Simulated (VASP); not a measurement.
## La: single point with PBE

The system is La.

```xyz
1
Lattice="3.3167 0.0000 0.0000 0.0000 3.3167 0.0000 0.0000 0.0000 3.3167" Properties=species:S:1:pos:R:3 pbc="T T T"
La    0.0000    0.0000    0.0000
```

This isn't the form of La at room conditions, which is double hcp.

* Program: VASP 6.6.1
* Task: single point
* Functional: PBE
* Potentials or basis: VASP PAW PBE potentials, release 64 (La)
* Cutoff: 520 eV
* k mesh: 11 × 11 × 11
* Occupations: fermi-dirac, width 0.08 eV
* Spin: no spin polarisation

```yaml
Pressure: 0.2 GPa
Band_gap_on_the_k_mesh: zero (an odd number of electrons rules out a gap without spin polarisation)
```

Levels at points of the mesh, in eV from the Fermi level:
```tsv
k point	band 4	band 5	band 6	band 7	band 8	band 9
(0.00, 0.00, 0.00)	-15.79	-2.83	-1.12	-1.12	1.91	1.91
```

It took 41 s on 1 thread of Oxide Virtual Turin-like Processor, with other jobs on the host, peak memory 0.15 GiB.

Caveat: spin-orbit coupling is left out, which moves the levels of the heavy elements.
